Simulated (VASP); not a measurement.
# Si (a cell with a defect) in VASP: single point with PBE+D3(BJ)

Aim: the single point of Si (a cell with a defect) with PBE+D3(BJ).

All numbers are computed with VASP 6.6.1; they aren't measurements. Logs are shortened: lines on timing, memory, paths and dates and some standing lists are left out, and cuts for length are marked.

## Step 1: The cell of the first run

The cell holds a defect, 63 atoms: a = 10.860 Å, b = 10.860 Å, c = 10.860 Å, α = 90.00°, β = 90.00°, γ = 90.00°.

## Step 2: Single point, PBE+D3(BJ), collinear spin

File INCAR:

```
  PREC = Accurate
  ENCUT = 520
  EDIFF = 1E-6
  ISMEAR = 0
  SIGMA = 0.02
  LREAL = Auto
  LASPH = True
  NELM = 150
  ALGO = Normal
  ISIF = 2
  LWAVE = False
  LCHARG = False
  ISPIN = 2
  MAGMOM = 0 0 0 0 0 0 0 0 0 0 0 0.13 0 0 0 0 0 0 0 0 0 0 0 0 0 0 0 0 0 0 0 0 0 0 0.11 0 0 0 0 0 0 0 0 0 0 0 0 0 0 0 0 0 0 0 0 0 0 0 0 0 0 0 0
  LORBIT = 11
  GGA = PE
  IVDW = 12
  NELECT = 251.0
  NBANDS = 167
  LUSENCCL = False
```

File KPOINTS:

```
Automatic mesh
0
Gamma
  1 1 1
```

File POSCAR:

```
Si
1.0
   10.8600000000      0.0000000000      0.0000000000
    0.0000000000     10.8600000000      0.0000000000
    0.0000000000      0.0000000000     10.8600000000
Si
63
Direct
    0.4927821363     -0.0032899632      0.0032899632
    0.6218709945      0.1215973297      0.1263055249
    0.7482344383      0.2494401473     -0.0007808471
    0.8761097606      0.3738902394      0.1260694291
    0.7494465009     -0.0010561694      0.2497991713
    0.8744935543      0.1244307551      0.3745554328
   -0.0017325046      0.0004558011     -0.0004558011
    0.1265909761      0.1234090239      0.1225406998
    0.2495441989      0.2517325046     -0.0004558011
    0.3752149171      0.3749259669      0.1252149171
    0.4997991713      0.5005534991      0.0010561694
    0.6243347145      0.6256652855      0.1257876611
    0.7494465009      0.7502008287      0.0010561694
    0.8750740331      0.8747850829      0.1252149171
    0.2532899632     -0.0032899632      0.2427821363
    0.3763055249      0.1215973297      0.3718709945
    0.5001938306      0.2502069982      0.2501938306
    0.6254581952      0.3750444751      0.3754581952
    0.7499129834      0.5000870166      0.2504288214
    0.8749555249      0.6245418048      0.3754581952
    0.4997991713     -0.0010561694      0.4994465009
    0.6245554328      0.1244307551      0.6244935543
    0.7500464088      0.2501637201      0.5000464088
    0.8753261510      0.3746738490      0.6253261510
    0.7482344383      0.0007808471      0.7505598527
    0.8737155617      0.1251744936      0.8748255064
    0.0005598527      0.5017655617     -0.0007808471
    0.1284026703      0.6281290055      0.1263055249
    0.2532899632      0.7572178637      0.0032899632
    0.4967848987      0.7532151013      0.2467848987
    0.0013117864      0.2486882136      0.2511010129
    0.1255692449      0.3755064457      0.3745554328
    0.2510561694      0.5005534991      0.2497991713
    0.3757876611      0.6256652855      0.3743347145
    0.6243347145      0.8742123389      0.3743347145
    0.0005598527      0.0007808471      0.4982344383
    0.1248255064      0.1251744936      0.6237155617
    0.2492191529      0.2494401473      0.4982344383
    0.3760694291      0.3738902394      0.6261097606
    0.5004288214      0.5000870166      0.4999129834
    0.6254581952      0.6245418048      0.6249555249
    0.7499129834      0.7495711786      0.4999129834
    0.8761097606      0.8739305709      0.6261097606
    0.2495441989      0.0004558011      0.7482674954
    0.3725406998      0.1234090239      0.8765909761
    0.5011010129      0.2486882136      0.7513117864
    0.6245554328      0.3755064457      0.8755692449
    0.7500464088      0.4999535912      0.7498362799
    0.8744935543      0.6254445672      0.8755692449
   -0.0002069982      0.7498061694      0.2501938306
    0.1284026703      0.8736944751      0.3718709945
   -0.0001637201      0.4999535912      0.5000464088
    0.1255692449      0.6254445672      0.6244935543
    0.2510561694      0.7502008287      0.4994465009
    0.3752149171      0.8747850829      0.6250740331
   -0.0001547882      0.2501547882      0.7498452118
    0.1248255064      0.3762844383      0.8748255064
    0.2492191529      0.5017655617      0.7505598527
    0.3763055249      0.6281290055      0.8784026703
    0.5001938306      0.7498061694      0.7497930018
    0.6218709945      0.8736944751      0.8784026703
    0.0013117864      0.7488989871      0.7513117864
    0.1265909761      0.8774593002      0.8765909761
```

Potentials or basis: VASP PAW PBE potentials, release 64 (Si).

The run is started by

```
$ cat potpaw_PBE.64/Si/POTCAR > POTCAR
$ mpirun -np 1 vasp_gam > vasp.out
```

OUTCAR:

```text
PREC = Accurate
   ENCUT = 520
   EDIFF = 1E-6
   ISMEAR = 0
   LREAL = Auto
   LASPH = True
   NELM = 150
   ISIF = 2
   ISPIN = 2
   LORBIT = 11
   GGA = PE
   IVDW = 12
   NELECT = 251.0
 IVDW          = 12

 ion  position               nearest neighbor table
   1  0.493  0.997  0.003-  45 2.34   2 2.36  61 2.36
   2  0.622  0.122  0.126-   5 2.34  17 2.35   1 2.36   3 2.39
   3  0.748  0.249  0.999-  47 2.34  26 2.35   4 2.38   2 2.39
   4  0.876  0.374  0.126-  31 2.35  19 2.36  27 2.38   3 2.38
   5  0.749  0.999  0.250-   2 2.34  14 2.35  35 2.35   6 2.35
   6  0.874  0.124  0.375-  36 2.34  31 2.35   5 2.35  23 2.36
   7  0.998  0.000  1.000-  26 2.34   8 2.35  63 2.35  14 2.35
   8  0.127  0.123  0.123-  15 2.34   9 2.35   7 2.35  31 2.38
   9  0.250  0.252  1.000-  57 2.34  45 2.35   8 2.35  10 2.35
  10  0.375  0.375  0.125-  11 2.35  33 2.35   9 2.35  17 2.35
  11  0.500  0.501  0.001-  59 2.34  10 2.35  12 2.35  47 2.35
  12  0.624  0.626  0.126-  11 2.35  13 2.35  19 2.36  30 2.36
  13  0.749  0.750  0.001-  61 2.34  14 2.35  12 2.35  49 2.35
  14  0.875  0.875  0.125-   5 2.35  13 2.35   7 2.35  50 2.35
  15  0.253  0.997  0.243-   8 2.34  16 2.36  51 2.36
  16  0.376  0.122  0.372-  21 2.34  17 2.35  15 2.36  38 2.39
  17  0.500  0.250  0.250-   2 2.35  16 2.35  10 2.35  18 2.35
[... 44 lines left out ...]
  62  0.001  0.749  0.751-  49 2.35  53 2.35  43 2.35  63 2.38
  63  0.127  0.877  0.877-  29 2.34   7 2.35  44 2.35  62 2.38

  LATTYP: Found a simple cubic cell.
 ALAT       =    10.8600000000

  Lattice vectors:

 A1 = (  10.8600000000,   0.0000000000,   0.0000000000)
 A2 = (   0.0000000000,  10.8600000000,   0.0000000000)
 A3 = (   0.0000000000,   0.0000000000,  10.8600000000)

Analysis of symmetry for initial positions (statically):
=====================================================================
 Subroutine PRICEL returns:
 Original cell was already a primitive cell.

 Routine SETGRP: Setting up the symmetry group for a
 simple cubic supercell.

 Subroutine GETGRP returns: Found  6 space group operations
 (whereof  2 operations were pure point group operations)
 out of a pool of 48 trial point group operations.

The static configuration has the point symmetry C_1h.
 The point group associated with its full space group is C_3v.

Analysis of symmetry for dynamics (positions and initial velocities):
=====================================================================
 Subroutine PRICEL returns:
 Original cell was already a primitive cell.

 Routine SETGRP: Setting up the symmetry group for a
 simple cubic supercell.

 Subroutine GETGRP returns: Found  6 space group operations
 (whereof  2 operations were pure point group operations)
 out of a pool of 48 trial point group operations.

The dynamic configuration has the point symmetry C_1h.
 The point group associated with its full space group is C_3v.

Analysis of structural, dynamic, and magnetic symmetry:
=====================================================================
 Subroutine PRICEL returns:
 Original cell was already a primitive cell.

 Routine SETGRP: Setting up the symmetry group for a
 simple cubic supercell.

 Subroutine GETGRP returns: Found  1 space group operations
 (whereof  1 operations were pure point group operations)
 out of a pool of 48 trial point group operations.

The overall configuration has the point symmetry C_1 .

 Subroutine INISYM returns: Found  1 space group operations
 (whereof  1 operations are pure point group operations),
 and found     1 'primitive' translations

----------------------------------------------------------------------------------------

                                     Primitive cell

  volume of cell :    1280.8241

  direct lattice vectors                    reciprocal lattice vectors
    10.860000000  0.000000000  0.000000000     0.092081031  0.000000000  0.000000000
[... 183 lines left out ...]
   NELM   =    150;   NELMIN=  2; NELMDL= -5     # of ELM steps
   EDIFF  = 0.1E-05   stopping-criterion for ELM
   LREAL  =      T    real-space projection
   EDIFFG = 0.1E-04   stopping-criterion for IOM
   NSW    =      0    number of steps for IOM
   IBRION =     -1    ionic relax: 0-MD 1-quasi-New 2-CG
   NFREE  =      0    steps in history (QN), initial steepest desc. (CG)
   ISIF   =      2    stress and relaxation
   ISYM   =      2    0-nonsym 1-usesym 2-fastsym
   POTIM  = 0.5000    time-step for ionic-motion
   TEBEG  =    0.0;   TEEND  =   0.0 temperature during run
   PSTRESS=    0.0 pullay stress
   NELECT =     251.0000    total number of electrons
   NUPDOWN=      -1.0000    fix difference up-down
   EMIN   =  10.00;   EMAX   =-10.00  energy-range for DOS
   EFERMI =   0.00;   METHOD = LEGACY
   ISMEAR =     0;   SIGMA  =   0.02  broadening in eV -4-tet -1-fermi 0-gaus
   EFERMI_NEDOS =   21; number of points for ismear=-14 and -15
   IALGO  =     38    algorithm
   IMIX   =      4    mixing-type and parameters
     AMIX     =   0.40;   BMIX     =  1.00
     AMIX_MAG =   1.60;   BMIX_MAG =  1.00
  volume/ion in A,a.u.               =      20.33       137.20
  Fermi-wavevector in a.u.,A,eV,Ry     =   0.950903  1.796946 12.302614  0.904217
  Thomas-Fermi vector in A             =   2.079323
   LORBIT       =     11    0 simple, 1 ext, 2 COOP (PROOUT), +10 PAW based schemes
   GGA     = PE    functional components
   LHFCALC =     F    Hartree Fock is set to
   AEXX    =    0.0000 exact exchange contribution
   IVDW    =    12    specifies the selected vdW correction
   LEPSILON=     F    determine dielectric tensor
   LRPA    =     F    only Hartree local field effects (RPA)
 spin polarized calculation
 Gauss-broadening in eV      SIGMA  =   0.02
  energy-cutoff  :      520.00
  volume of cell :     1280.82
 maximum number of plane-waves:     17229
 NGX is ok and might be reduce to    84

 number of electron     250.9999986 magnetization       1.0000760

 Free energy of the ion-electron system (eV)
  ---------------------------------------------------
  ext. energy  EPLUGINS =         0.00000000
  ---------------------------------------------------
  free energy    TOTEN  =      -338.24286710 eV

  energy without entropy =     -338.24285593  energy(sigma->0) =     -338.24286151

 E-fermi :   6.2189     XC(G=0):  -9.3182

 val. band max:        6.1662280177   @ k =   0.0000   0.0000   0.0000
 cond. band min:       6.2740182526   @ k =   0.0000   0.0000   0.0000
 fundamental gap:      0.1077902349
 Fermi energy:         6.2189117602

 spin component 1

 k-point     1 :       0.0000    0.0000    0.0000
  band No.  band energies     occupation
      1      -6.2046      1.00000
      2      -5.1545      1.00000
      3      -5.1545      1.00000
      4      -5.1489      1.00000
      5      -5.1459      1.00000
      6      -5.1459      1.00000
[... 129 lines left out ...]
    136       6.8777      0.00000
    137       6.9127      0.00000
 Fermi energy:         6.2189117602

 spin component 2

 k-point     1 :       0.0000    0.0000    0.0000
  band No.  band energies     occupation
      1      -6.1943      1.00000
      2      -5.1483      1.00000
      3      -5.1483      1.00000
      4      -5.1373      1.00000
      5      -5.1373      1.00000
      6      -5.1294      1.00000
[... 129 lines left out ...]
    136       6.8869      0.00000
    137       6.9301      0.00000
 [bands above 137 left out]

------------------------ aborting loop because EDIFF is reached ----------------------------------------

 Edisp (eV)  -19.96516

 E6    (eV) :   -11.6882

 E8    (eV) :    -8.2769

  FORCE on cell =-STRESS in cart. coord.  units (eV):
  Direction    XX          YY          ZZ          XY          YZ          ZX
  --------------------------------------------------------------------------------------
  -------------------------------------------------------------------------------------
  Total     -13.11818   -13.11818   -13.11819    -2.84837    -2.84836     2.84835
  in kB     -16.40948   -16.40948   -16.40949    -3.56302    -3.56300     3.56299
  external pressure =      -16.41 kB  Pullay stress =        0.00 kB

 VOLUME and BASIS-vectors are now :
 -----------------------------------------------------------------------------
  energy-cutoff  :      520.00
  volume of cell :     1280.82
      direct lattice vectors                 reciprocal lattice vectors
    10.860000000  0.000000000  0.000000000     0.092081031  0.000000000  0.000000000
     0.000000000 10.860000000  0.000000000     0.000000000  0.092081031  0.000000000
     0.000000000  0.000000000 10.860000000     0.000000000  0.000000000  0.092081031

 POSITION                                       TOTAL-FORCE (eV/Angst)
 -----------------------------------------------------------------------------------
      5.35161     10.82427      0.03573         0.000660      0.003454     -0.003454
      6.75352      1.32055      1.37168         0.000446      0.003077      0.001006
      8.12583      2.70892     10.85152         0.002863     -0.002568      0.002765
      9.51455      4.06045      1.36911        -0.000532      0.000532     -0.003163
      8.13899     10.84853      2.71282         0.001461     -0.001660      0.000385
      9.49700      1.35132      4.06767        -0.001843      0.001504     -0.003822
[... 55 lines left out ...]
      0.01425      8.13304      8.15925        -0.000182     -0.006770     -0.000181
      1.37478      9.52921      9.51978         0.002624     -0.002043      0.002625
 -----------------------------------------------------------------------------------
    total drift:                               -0.008830      0.008827     -0.008823

  FREE ENERGIE OF THE ION-ELECTRON SYSTEM (eV)
  ---------------------------------------------------
  free  energy   TOTEN  =      -358.2080223755 eV

  energy  without entropy=     -358.2080112137  energy(sigma->0) =     -358.20801679

 total charge

# of ion       s       p       d       tot
------------------------------------------
    1        0.783   0.841   0.000   1.623
    2        0.742   0.938   0.000   1.680
    3        0.745   0.936   0.000   1.680
    4        0.748   0.933   0.000   1.680
    5        0.738   0.959   0.000   1.698
    6        0.738   0.957   0.000   1.695
[... 55 lines left out ...]
   62        0.744   0.942   0.000   1.686
   63        0.741   0.949   0.000   1.690
--------------------------------------------------
tot         46.828  59.419   0.000 106.247

 magnetization (x)

# of ion       s       p       d       tot
------------------------------------------
    1        0.005   0.014   0.000   0.019
    2       -0.000  -0.000   0.000  -0.000
    3        0.000   0.000   0.000   0.001
    4       -0.000   0.006   0.000   0.006
    5       -0.000   0.000   0.000   0.000
    6       -0.000   0.001   0.000   0.000
[... 55 lines left out ...]
   62        0.001   0.005   0.000   0.006
   63        0.001   0.011   0.000   0.012
--------------------------------------------------
tot          0.071   0.306   0.000   0.377
```

Wall time 2.4 min (1 × NVIDIA H100 80GB with 1 thread of Intel Xeon Platinum 8481C at 2.70GHz (Sapphire Rapids), shared host); peak memory 1.8 GiB.

What came out:

```yaml
Free_energy: -358.2080 eV
Largest_force: 0.017 eV/Å
Net_moment: 1.00 μB per cell
Site_moments: Si +0.02, -0.00, +0.00, +0.01, +0.17 (each value once) μB
Valence_electrons_inside_the_program's_atomic_spheres: Si 1.62, 1.68, 1.70, 1.69, 1.65 (each value once)
Dispersion_energy_per_atom: -0.317 eV
```

Forces on the atoms (eV/Å):
```
Si   0.001  0.003 -0.003
Si   0.000  0.003  0.001
Si   0.003 -0.003  0.003
Si  -0.001  0.001 -0.003
Si   0.001 -0.002  0.000
Si  -0.002  0.002 -0.004
Si   0.007  0.001 -0.001
Si   0.003 -0.003  0.002
Si  -0.001 -0.007 -0.001
Si  -0.002  0.000 -0.002
Si   0.000 -0.001  0.002
Si  -0.006  0.006  0.004
Si   0.001  0.000  0.002
Si   0.000  0.002 -0.002
Si  -0.003  0.003  0.001
Si   0.001  0.003  0.000
Si   0.004  0.002  0.004
Si  -0.008  0.003 -0.008
Si   0.001 -0.001  0.004
Si  -0.003  0.008 -0.008
Si   0.000 -0.002  0.001
Si  -0.004  0.002 -0.002
Si   0.003  0.008  0.003
Si  -0.002  0.002 -0.002
Si   0.003 -0.003  0.003
Si  -0.001  0.001 -0.001
Si   0.003 -0.003  0.003
Si  -0.003  0.000  0.001
Si  -0.003 -0.001 -0.003
Si   0.010 -0.010  0.010
Si   0.000  0.000  0.007
Si  -0.002  0.002 -0.004
Si   0.002 -0.001  0.000
Si   0.004  0.006 -0.006
Si  -0.006 -0.004 -0.006
Si   0.003 -0.003  0.003
Si  -0.001  0.001 -0.001
Si   0.003 -0.003  0.003
Si  -0.003  0.001 -0.001
Si   0.004 -0.001  0.001
Si  -0.008  0.008 -0.003
Si   0.001 -0.004  0.001
Si  -0.001  0.003 -0.001
Si  -0.001  0.001  0.007
Si   0.002 -0.003  0.003
Si   0.007  0.000  0.000
Si  -0.004  0.002 -0.002
Si   0.003 -0.003 -0.008
Si  -0.002  0.004 -0.002
Si  -0.002 -0.004  0.004
Si  -0.003 -0.001  0.000
Si  -0.008 -0.003  0.003
Si  -0.002  0.004 -0.002
Si   0.002  0.000  0.001
Si  -0.002  0.002  0.000
Si   0.001 -0.001  0.001
Si  -0.001  0.001 -0.001
Si   0.003 -0.003  0.003
Si   0.001  0.000 -0.003
Si   0.004 -0.004 -0.002
Si   0.000 -0.001 -0.003
Si   0.000 -0.007  0.000
Si   0.003 -0.002  0.003
```

Caveat: the k points lie up to 0.58 Å⁻¹ apart; the cell carries a net charge on a neutralising background, which shifts energy and pressure; the cell is charged against a uniform background, so pressure and absolute levels hang on convention.
